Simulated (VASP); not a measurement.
# Li in VASP: single point with PBE

Aim: the single point of Li with PBE.

Everything below comes from runs of VASP 6.6.1. Logs are shortened: lines on timing, memory, paths and dates and some standing lists are left out, and cuts for length are marked.

### 1 The cell of the first run

The cell holds a sublattice, 1 atom: a = 5.928 Å, b = 5.928 Å, c = 5.928 Å, α = 60.00°, β = 60.00°, γ = 60.00°.

### 2 Single point, PBE

INCAR

```
PREC     = Accurate       # precision mode
ENCUT    = 650            # plane-wave cutoff, eV
EDIFF    = 1E-6           # SCF threshold, eV
ISMEAR   = 0              # smearing method
SIGMA    = 0.1            # smearing width, eV
LREAL    = False          # projectors in reciprocal space
LASPH    = True           # aspherical terms in the spheres
NELM     = 120            # most SCF steps
ALGO     = Normal         # electronic algorithm
ISIF     = 2              # what is computed and relaxed
LWAVE    = False          # write WAVECAR
LCHARG   = True           # write CHGCAR
GGA      = PE             # functional
LELF     = True           # ELF
LVHAR    = True         
NBANDS   = 8              # bands
GGA_COMPAT= False
```

KPOINTS

```
Automatic mesh
0
Gamma
  6 6 6
```

POSCAR

```
Li
1.0
    0.0000000000      4.1916870000      4.1916870000
    4.1916870000      0.0000000000      4.1916870000
    4.1916870000      4.1916870000      0.0000000000
Li
1
Direct
    0.5000000000      0.5000000000      0.5000000000
```

Potentials or basis: VASP PAW PBE potentials, release 64 (Li_sv).

The run is started by

```sh
> cat potpaw_PBE.64/Li_sv/POTCAR > POTCAR
> mpirun -np 1 vasp_std > vasp.out
```

OUTCAR:

```text
PREC = Accurate
   ENCUT = 650
   EDIFF = 1E-6
   ISMEAR = 0
   LREAL = False
   LASPH = True
   NELM = 120
   ISIF = 2
   GGA = PE

 ion  position               nearest neighbor table
   1  0.500  0.500  0.500-

  LATTYP: Found a face centered cubic cell.
 ALAT       =     8.3833740000

  Lattice vectors:

 A1 = (   0.0000000000,   4.1916870000,   4.1916870000)
 A2 = (   4.1916870000,   0.0000000000,   4.1916870000)
 A3 = (   4.1916870000,   4.1916870000,   0.0000000000)

Analysis of symmetry for initial positions (statically):
=====================================================================
 Subroutine PRICEL returns:
 Original cell was already a primitive cell.

 Routine SETGRP: Setting up the symmetry group for a
 face centered cubic supercell.

 Subroutine GETGRP returns: Found 48 space group operations
 (whereof 48 operations were pure point group operations)
 out of a pool of 48 trial point group operations.

The static configuration has the point symmetry O_h .

Analysis of symmetry for dynamics (positions and initial velocities):
=====================================================================
 Subroutine PRICEL returns:
 Original cell was already a primitive cell.

 Routine SETGRP: Setting up the symmetry group for a
 face centered cubic supercell.

 Subroutine GETGRP returns: Found 48 space group operations
 (whereof 48 operations were pure point group operations)
 out of a pool of 48 trial point group operations.

The dynamic configuration has the point symmetry O_h .

 Subroutine INISYM returns: Found 48 space group operations
 (whereof 48 operations are pure point group operations),
 and found     1 'primitive' translations

----------------------------------------------------------------------------------------

                                     Primitive cell

  volume of cell :     147.2979

  direct lattice vectors                    reciprocal lattice vectors
     0.000000000  4.191687000  4.191687000    -0.119283716  0.119283716  0.119283716
     4.191687000  0.000000000  4.191687000     0.119283716 -0.119283716  0.119283716
     4.191687000  4.191687000  0.000000000     0.119283716  0.119283716 -0.119283716

  length of vectors
     5.927940605  5.927940605  5.927940605     0.206605456  0.206605456  0.206605456
[... 69 lines left out ...]
   NELM   =    120;   NELMIN=  2; NELMDL= -5     # of ELM steps
   EDIFF  = 0.1E-05   stopping-criterion for ELM
   LREAL  =      F    real-space projection
   EDIFFG = 0.1E-04   stopping-criterion for IOM
   NSW    =      0    number of steps for IOM
   IBRION =     -1    ionic relax: 0-MD 1-quasi-New 2-CG
   NFREE  =      0    steps in history (QN), initial steepest desc. (CG)
   ISIF   =      2    stress and relaxation
   ISYM   =      2    0-nonsym 1-usesym 2-fastsym
   POTIM  = 0.5000    time-step for ionic-motion
   TEBEG  =    0.0;   TEEND  =   0.0 temperature during run
   PSTRESS=    0.0 pullay stress
   NELECT =       3.0000    total number of electrons
   NUPDOWN=      -1.0000    fix difference up-down
   EMIN   =  10.00;   EMAX   =-10.00  energy-range for DOS
   EFERMI =   0.00;   METHOD = LEGACY
   ISMEAR =     0;   SIGMA  =   0.10  broadening in eV -4-tet -1-fermi 0-gaus
   EFERMI_NEDOS =   21; number of points for ismear=-14 and -15
   IALGO  =     38    algorithm
   IMIX   =      4    mixing-type and parameters
     AMIX     =   0.40;   BMIX     =  1.00
     AMIX_MAG =   1.60;   BMIX_MAG =  1.00
  volume/ion in A,a.u.               =     147.30       994.02
  Fermi-wavevector in a.u.,A,eV,Ry     =   0.447078  0.844854  2.719512  0.199879
  Thomas-Fermi vector in A             =   1.425757
   LORBIT       =      0    0 simple, 1 ext, 2 COOP (PROOUT), +10 PAW based schemes
   GGA     = PE    functional components
   LHFCALC =     F    Hartree Fock is set to
   AEXX    =    0.0000 exact exchange contribution
   IVDW    =     0    specifies the selected vdW correction
   LEPSILON=     F    determine dielectric tensor
   LRPA    =     F    only Hartree local field effects (RPA)
 non-spin polarized calculation
 Gauss-broadening in eV      SIGMA  =   0.10
  energy-cutoff  :      650.00
  volume of cell :      147.30
 maximum number of plane-waves:      5577
 NGX is ok and might be reduce to    50
   NGX = 25   NGY = 25   NGZ = 25

 number of electron       2.9999995 magnetization

 Free energy of the ion-electron system (eV)
  ---------------------------------------------------
  ext. energy  EPLUGINS =         0.00000000
  ---------------------------------------------------
  free energy    TOTEN  =        -0.47505797 eV

  energy without entropy =       -0.46610644  energy(sigma->0) =       -0.47058221

 E-fermi :  -2.0802     XC(G=0):  -3.5305

 val. band max:       -2.1333709651   @ k =   0.5000   0.3333   0.1667
 cond. band min:      -1.9767269565   @ k =   0.5000   0.0000   0.0000
 fundamental gap:      0.1566440086
 Fermi energy:        -2.0802054129

 k-point     1 :       0.0000    0.0000    0.0000
  band No.  band energies     occupation
      1     -51.5264      2.00000
      2      -3.1647      2.00000
      3       1.3394      0.00000
      4       1.3394      0.00000
      5       1.3394      0.00000
      6       3.2255      0.00000
      7       3.5836      0.00000
      8       3.5836      0.00000
[... 155 lines left out ...]
 k-point    16 :      -0.3333    0.5000    0.1667
  band No.  band energies     occupation
      1     -51.5263      2.00000
      2      -1.4076      0.00000
      3      -0.9166      0.00000
      4      -0.2986      0.00000
      5      -0.1318      0.00000
      6       2.2371      0.00000
      7       2.7133      0.00000
      8       4.3998      0.00000

------------------------ aborting loop because EDIFF is reached ----------------------------------------

  FORCE on cell =-STRESS in cart. coord.  units (eV):
  Direction    XX          YY          ZZ          XY          YZ          ZX
  --------------------------------------------------------------------------------------
  -------------------------------------------------------------------------------------
  Total       -0.7435924     -0.7435924     -0.7435924      0.0000000      0.0000000     -0.0000000
  in kB       -8.0881461     -8.0881461     -8.0881461      0.0000000      0.0000000     -0.0000000
  external PRESSURE =      -8.0881461 kB  Pullay stress =       0.0000000 kB

 VOLUME and BASIS-vectors are now :
 -----------------------------------------------------------------------------
  energy-cutoff  :      650.00
  volume of cell :      147.30
      direct lattice vectors                 reciprocal lattice vectors
     0.000000000  4.191687000  4.191687000    -0.119283716  0.119283716  0.119283716
     4.191687000  0.000000000  4.191687000     0.119283716 -0.119283716  0.119283716
     4.191687000  4.191687000  0.000000000     0.119283716  0.119283716 -0.119283716

 POSITION                                       TOTAL-FORCE (eV/Angst)
 -----------------------------------------------------------------------------------
      4.19169      4.19169      4.19169         0.000000     -0.000000     -0.000000
 -----------------------------------------------------------------------------------
    total drift:                               -0.000000     -0.000000     -0.000000

  FREE ENERGIE OF THE ION-ELECTRON SYSTEM (eV)
  ---------------------------------------------------
  free  energy   TOTEN  =        -0.4750579734 eV

  energy  without entropy=       -0.4661064374  energy(sigma->0) =       -0.47058221
```

stdout:

```text
POSCAR found type information on POSCAR Li
 POSCAR found :  1 types and       1 ions
 scaLAPACK will be used
 LDA part: xc-table for (Slater+PW92), standard interpolation
 POSCAR, INCAR and KPOINTS ok, starting setup
 FFT: planning ... GRIDC
 FFT: planning ... GRID_SOFT
 FFT: planning ... GRID
 WAVECAR not read
 entering main loop
```

Run time: 58 s. Hardware: 1 thread of Intel Xeon 8259CL, shared host; peak memory 0.32 GiB.

What came out:

| Item | Value |
| --- | --- |
| Free energy | -0.4751 eV |
| Pressure | -0.8 GPa |
